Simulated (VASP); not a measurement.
A run of VASP 6.6.1 is set up as follows.

File INCAR:

```
SYSTEM = Fe
PREC     = Accurate       ! precision mode
ENCUT    = 510            ! plane-wave cutoff, eV
EDIFF    = 1E-8           ! SCF threshold, eV
ISMEAR   = -1             ! smearing method
SIGMA    = 0.08           ! smearing width, eV
LREAL    = .FALSE.        ! projectors in reciprocal space
LASPH    = .TRUE.         ! aspherical terms in the spheres
NELM     = 120            ! most SCF steps
ALGO     = Normal         ! electronic algorithm
ISIF     = 2              ! what is computed and relaxed
LWAVE    = .FALSE.        ! write WAVECAR
LCHARG   = .FALSE.        ! write CHGCAR
GGA      = PE             ! functional
LEFG     = .TRUE.       
NBANDS   = 23             ! bands
GGA_COMPAT= .FALSE.
```

KPOINTS

```
regular mesh
0
G
  17 17 10
  0 0 0
```

The input POSCAR:

```
Fe
1.0
    2.4828407370      0.0000000000      0.0000000000
   -1.2414203685      2.1502031518      0.0000000000
    0.0000000000      0.0000000000      3.8419344700
Fe
2
Direct
    0.3333333333      0.6666666667      0.2500000000
    0.6666666667      0.3333333333      0.7500000000
```

Potentials or basis: VASP PAW PBE potentials, release 64 (Fe_sv).

Launch:

```bash
$ cat potpaw_PBE.64/Fe_sv/POTCAR > POTCAR
$ mpirun -np 1 vasp_std > vasp.out
```

Question: Predict the pressure.

Answer: -4.5 GPa.

Question: What does it give for the band gap on the k mesh?

Answer: Zero (bands 16 and 17 overlap by 1.77 eV).

Stress tensor (GPa, compression positive):
```
-7.71  0.00  0.00
 0.00 -7.71  0.00
 0.00  0.00  1.78
```

Caveat: the cell differs from its parent crystal (equal xx and yy strain of +2 %); the stress differs along the axes, from -8 to 2 GPa; without QUAD_EFG the Cq values of the log hold for a quadrupole moment of 1 mb, not for the nuclei; the run has no spin polarisation. Spin polarisation is off, so any magnetic state and its effect on volume and gap are missing.

Time and hardware: the VASP run behind this (2 atoms in its input) took 76 s (wall time) on one MPI rank of Intel Xeon Platinum 8259CL (Skylake/Cascade Lake). The host was shared with other jobs, which can slow a run.
